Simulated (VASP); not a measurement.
# Cr (P-1) in VASP: single point with PBE

Aim: the single point of Cr with PBE.

Everything below comes from runs of VASP 6.6.1. Logs are shortened: lines on timing, memory, paths and dates and some standing lists are left out, and cuts for length are marked.

**1. The cell of the first run**

The typed cell holds 2 atoms: a = 2.841 Å, b = 2.870 Å, c = 2.897 Å, α = 89.30°, β = 90.01°, γ = 89.50°.

**2. Single point, PBE, collinear spin, antiferromagnetic start**

INCAR reads:

```
SYSTEM = Cr
PREC = Accurate
ENCUT = 500
EDIFF = 1E-6
ISMEAR = -1
SIGMA = 0.1
LREAL = .False.
LASPH = .True.
NELM = 200
ALGO = Normal
ISIF = 2
LWAVE = .False.
LCHARG = .True.
ISPIN = 2
MAGMOM = 1 -1
LORBIT = 11
LMAXMIX = 4
GGA = PE
LELF = .True.
LVHAR = .True.
NBANDS = 23
GGA_COMPAT = .False.
```

KPOINTS reads:

```
regular mesh
0
Gamma
  6 6 6
  0 0 0
```

POSCAR reads:

```
Cr
1.0
    2.8410600000      0.0125170000     -0.0001780000
    0.0125170000      2.8702390000      0.0175430000
   -0.0001780000      0.0175430000      2.8965840000
Cr
2
Direct
    0.9865590000      0.9977020000      0.0141090000
    0.5171910000      0.5084060000      0.4860960000
```

Potentials or basis: VASP PAW PBE potentials, release 64 (Cr_pv).

Run with:

```
$ cat potpaw_PBE.64/Cr_pv/POTCAR > POTCAR
$ mpirun -np 1 vasp_std > vasp.out
```

OUTCAR:

```text
SYSTEM = Cr
   PREC = Accurate
   ENCUT = 500
   EDIFF = 1E-6
   ISMEAR = -1
   LREAL = .False.
   LASPH = .True.
   NELM = 200
   ISIF = 2
   ISPIN = 2
   LORBIT = 11
   GGA = PE

 ion  position               nearest neighbor table
   1  0.987  0.998  0.014-   2 2.37   2 2.41   2 2.46   2 2.48   2 2.49   2 2.53   2 2.57   2 2.60

   2  0.517  0.508  0.486-   1 2.37   1 2.41   1 2.46   1 2.48   1 2.49   1 2.53   1 2.57   1 2.60

  LATTYP: Found a triclinic cell.
 ALAT       =     4.9641983427
 B/A-ratio  =     0.5723154843
 C/A-ratio  =     0.5835055187
 COS(alpha) =     0.0000974185
 COS(beta)  =     0.5765258905
 COS(gamma) =     0.5774408633

  Lattice vectors:

 A1 = (   2.8537550000,   2.8652130000,  -2.8792190000)
 A2 = (   2.8410600000,   0.0125170000,  -0.0001780000)
 A3 = (   0.0001780000,  -0.0175430000,  -2.8965840000)

Analysis of symmetry for initial positions (statically):
=====================================================================
 Subroutine PRICEL returns:
 Original cell was already a primitive cell.

 Routine SETGRP: Setting up the symmetry group for a
 triclinic supercell.

 Subroutine GETGRP returns: Found  2 space group operations
 (whereof  1 operations were pure point group operations)
 out of a pool of  2 trial point group operations.

The static configuration has the point symmetry C_1 .
 The point group associated with its full space group is S_2 .

Analysis of symmetry for dynamics (positions and initial velocities):
=====================================================================
 Subroutine PRICEL returns:
 Original cell was already a primitive cell.

 Routine SETGRP: Setting up the symmetry group for a
 triclinic supercell.

 Subroutine GETGRP returns: Found  2 space group operations
 (whereof  1 operations were pure point group operations)
 out of a pool of  2 trial point group operations.

The dynamic configuration has the point symmetry C_1 .
 The point group associated with its full space group is S_2 .

Analysis of structural, dynamic, and magnetic symmetry:
=====================================================================
 Subroutine PRICEL returns:
 Original cell was already a primitive cell.

 Routine SETGRP: Setting up the symmetry group for a
 triclinic supercell.

 Subroutine GETGRP returns: Found  2 space group operations
 (whereof  1 operations were pure point group operations)
 out of a pool of  2 trial point group operations.

The overall configuration has the point symmetry C_1 .
 The point group associated with its full space group is S_2 .

 Subroutine INISYM returns: Found  2 space group operations
 (whereof  1 operations are pure point group operations),
 and found     1 'primitive' translations

----------------------------------------------------------------------------------------

                                     Primitive cell

  volume of cell :      23.6189

  direct lattice vectors                    reciprocal lattice vectors
     2.841060000  0.012517000 -0.000178000     0.351988068 -0.001535195  0.000030928
     0.012517000  2.870239000  0.017543000    -0.001535195  0.348422636 -0.002110297
    -0.000178000  0.017543000  2.896584000     0.000030928 -0.002110297  0.345247031

  length of vectors
     2.841087579  2.870319904  2.896637129     0.351991418  0.348432408  0.345253482

  position of ions in fractional coordinates (direct lattice)
     0.986559000  0.997702000  0.014109000
     0.517191000  0.508406000  0.486096000

  ion indices of the primitive-cell ions
   primitive index   ion index
                 1           1
                 2           2

----------------------------------------------------------------------------------------

 KPOINTS: regular mesh

Automatic generation of k-mesh.
 Grid dimensions read from file:
 generate k-points for:    6    6    6

 Generating k-lattice:

  Cartesian coordinates                     Fractional coordinates (reciprocal lattice)
     0.058664678 -0.000255866  0.000005155     0.166666667 -0.000000000  0.000000000
    -0.000255866  0.058070439 -0.000351716     0.000000000  0.166666667  0.000000000
     0.000005155 -0.000351716  0.057541172     0.000000000  0.000000000  0.166666667

  Length of vectors
     0.058665236  0.058072068  0.057542247

  Shift w.r.t. Gamma in fractional coordinates (k-lattice)
     0.000000000  0.000000000  0.000000000

 Subroutine IBZKPT returns following result:
 ===========================================

 Found    112 irreducible k-points:

 Following reciprocal coordinates:
            Coordinates               Weight
  0.000000  0.000000  0.000000      1.000000
  0.166667 -0.000000 -0.000000      2.000000
  0.333333 -0.000000  0.000000      2.000000
  0.500000 -0.000000  0.000000      1.000000
  0.000000  0.166667  0.000000      2.000000
  0.166667  0.166667  0.000000      2.000000
[... 16 lines left out ...]
  0.333333 -0.000000  0.166667      2.000000
  0.500000  0.000000  0.166667      2.000000
 [... further k-points ...]
   k-points           NKPTS =    112   k-points in BZ     NKDIM =    112   number of bands    NBANDS=     23
   number of dos      NEDOS =    301   number of ions     NIONS =      2
   total plane-waves  NPLWV =  13824
   dimension x,y,z NGX =    24 NGY =   24 NGZ =   24
   dimension x,y,z NGXF=    48 NGYF=   48 NGZF=   48
   ions per type =               2
   NGX,Y,Z   is equivalent  to a cutoff of  14.04, 13.90, 13.77 a.u.
   NGXF,Y,Z  is equivalent  to a cutoff of  28.09, 27.80, 27.55 a.u.
 SYSTEM =  Cr
   PREC   = accura    normal or accurate (medium, high low for compatibility)
   ISTART =      0    job   : 0-new  1-cont  2-samecut
   ICHARG =      2    charge: 1-file 2-atom 10-const
   ISPIN  =      2    spin polarized calculation?
   LNONCOLLINEAR =      F non collinear calculations
   LSORBIT =      F    spin-orbit coupling
   LASPH  =      T    aspherical Exc in radial PAW
   ENCUT  =  500.0 eV  36.75 Ry    6.06 a.u.   5.18  5.23  5.28*2*pi/ulx,y,z
   NELM   =    200;   NELMIN=  2; NELMDL= -5     # of ELM steps
   EDIFF  = 0.1E-05   stopping-criterion for ELM
   LREAL  =      F    real-space projection
   EDIFFG = 0.1E-04   stopping-criterion for IOM
   NSW    =      0    number of steps for IOM
   IBRION =     -1    ionic relax: 0-MD 1-quasi-New 2-CG
   NFREE  =      0    steps in history (QN), initial steepest desc. (CG)
   ISIF   =      2    stress and relaxation
   ISYM   =      2    0-nonsym 1-usesym 2-fastsym
   POTIM  = 0.5000    time-step for ionic-motion
   TEBEG  =    0.0;   TEEND  =   0.0 temperature during run
   PSTRESS=    0.0 pullay stress
   NELECT =      24.0000    total number of electrons
   NUPDOWN=      -1.0000    fix difference up-down
   EMIN   =  10.00;   EMAX   =-10.00  energy-range for DOS
   EFERMI =   0.00;   METHOD = LEGACY
   ISMEAR =    -1;   SIGMA  =   0.10  broadening in eV -4-tet -1-fermi 0-gaus
   EFERMI_NEDOS =   21; number of points for ismear=-14 and -15
   IALGO  =     38    algorithm
   IMIX   =      4    mixing-type and parameters
     AMIX     =   0.40;   BMIX     =  1.00
     AMIX_MAG =   1.60;   BMIX_MAG =  1.00
  volume/ion in A,a.u.               =      11.81        79.69
  Fermi-wavevector in a.u.,A,eV,Ry     =   1.645856  3.110217 36.856036  2.708842
  Thomas-Fermi vector in A             =   2.735583
   LORBIT       =     11    0 simple, 1 ext, 2 COOP (PROOUT), +10 PAW based schemes
   GGA     = PE    functional components
   LHFCALC =     F    Hartree Fock is set to
   AEXX    =    0.0000 exact exchange contribution
   IVDW    =     0    specifies the selected vdW correction
   LEPSILON=     F    determine dielectric tensor
   LRPA    =     F    only Hartree local field effects (RPA)
 spin polarized calculation
  energy-cutoff  :      500.00
  volume of cell :       23.62
 maximum number of plane-waves:       622
 NGX is ok and might be reduce to    24

 number of electron      24.0000002 magnetization       0.0000000

 number of electron      24.0000002 magnetization      -0.0000000

 Free energy of the ion-electron system (eV)
  ---------------------------------------------------
  ext. energy  EPLUGINS =         0.00000000
  ---------------------------------------------------
  free energy    TOTEN  =       -19.03321009 eV

  energy without entropy =      -19.00408243  energy(sigma->0) =      -19.01864626

 E-fermi :  10.6052     XC(G=0): -13.5253

 val. band max:       10.5377874617   @ k =   0.5000   0.1667   0.5000
 cond. band min:      10.6429793672   @ k =   0.5000   0.5000   0.1667
 fundamental gap:      0.1051919055
 Fermi energy:        10.6052403457

 spin component 1

 k-point     1 :       0.0000    0.0000    0.0000
  band No.  band energies     occupation
      1     -32.8956      1.00000
      2     -32.8701      1.00000
      3     -32.8505      1.00000
      4     -31.7378      1.00000
      5     -31.7204      1.00000
      6     -31.7144      1.00000
[... 15 lines left out ...]
     22      21.5508      0.00000
     23      27.5211      0.00000
[... 575 lines left out ...]
      1     -32.9857      1.00000
      2     -32.8797      1.00000
      3     -32.7748      1.00000
      4     -31.9128      1.00000
      5     -31.8019      1.00000
      6     -31.7895      1.00000
[... 15 lines left out ...]
     22      24.7465      0.00000
     23      28.3934      0.00000

 [... further k-points ...]

 spin component 2

 k-point     1 :       0.0000    0.0000    0.0000
  band No.  band energies     occupation
      1     -32.8956      1.00000
      2     -32.8701      1.00000
      3     -32.8505      1.00000
      4     -31.7378      1.00000
      5     -31.7204      1.00000
      6     -31.7144      1.00000
[... 15 lines left out ...]
     22      21.5508      0.00000
     23      27.5211      0.00000
[... 575 lines left out ...]
      1     -32.9857      1.00000
      2     -32.8797      1.00000
      3     -32.7748      1.00000
      4     -31.9128      1.00000
      5     -31.8019      1.00000
      6     -31.7895      1.00000
[... 15 lines left out ...]
     22      24.7465      0.00000
     23      28.3934      0.00000

 [... further k-points ...]
[... 5 lines left out ...]
  --------------------------------------------------------------------------------------
  -------------------------------------------------------------------------------------
  Total        0.3591559     -0.1522048     -0.6433592     -0.1089121     -0.1742946      0.0076031
  in kB       24.3631470    -10.3247290    -43.6419300     -7.3879969    -11.8231817      0.5157500
  external PRESSURE =      -9.8678374 kB  Pullay stress =       0.0000000 kB

 VOLUME and BASIS-vectors are now :
 -----------------------------------------------------------------------------
  energy-cutoff  :      500.00
  volume of cell :       23.62
      direct lattice vectors                 reciprocal lattice vectors
     2.841060000  0.012517000 -0.000178000     0.351988068 -0.001535195  0.000030928
     0.012517000  2.870239000  0.017543000    -0.001535195  0.348422636 -0.002110297
    -0.000178000  0.017543000  2.896584000     0.000030928 -0.002110297  0.345247031

 POSITION                                       TOTAL-FORCE (eV/Angst)
 -----------------------------------------------------------------------------------
      2.81536      2.87624      0.05819         0.478924      0.169023     -0.446679
      1.47565      1.47425      1.41684        -0.478924     -0.169023      0.446679
 -----------------------------------------------------------------------------------
    total drift:                               -0.000013      0.000002      0.000015

  FREE ENERGIE OF THE ION-ELECTRON SYSTEM (eV)
  ---------------------------------------------------
  free  energy   TOTEN  =       -19.0332100876 eV

  energy  without entropy=      -19.0040824295  energy(sigma->0) =      -19.01864626

 total charge

# of ion       s       p       d       tot
------------------------------------------
    1        0.434   6.391   4.200  11.025
    2        0.434   6.391   4.200  11.025
--------------------------------------------------
tot          0.869  12.783   8.399  22.050

 magnetization (x)

# of ion       s       p       d       tot
------------------------------------------
    1        0.012   0.007   0.956   0.975
    2       -0.012  -0.007  -0.956  -0.975
--------------------------------------------------
tot          0.000   0.000   0.000   0.000
```

Wall time 71 s (1 thread of Intel Xeon 8481C, shared host); peak memory 0.2 GiB.

Results:

```yaml
Free_energy: -19.0332 eV
Pressure: -1.0 GPa
Largest_force: 0.676 eV/Å
Band_gap_on_the_k_mesh: zero (filled and empty bands overlap)
Net_moment: 0.00 μB per cell
Site_moments: Cr +0.97, -0.97 μB
Valence_electrons_inside_the_program's_atomic_spheres: Cr 11.03
```

Forces in eV/Å, atoms in the order of the input:
```
Cr   0.479  0.169 -0.447
Cr  -0.479 -0.169  0.447
```

Caveat: the k points lie up to 0.37 Å⁻¹ apart, too coarse for converged energies and pressures of a metal; an empty level that is flat over the whole mesh can mark a ghost state of the potentials, or a narrow d or f band; the antiferromagnetic order is the one typed at the start, and another may lie lower.

The gap in the log of VASP goes by the Fermi energy; the results here count the filled bands.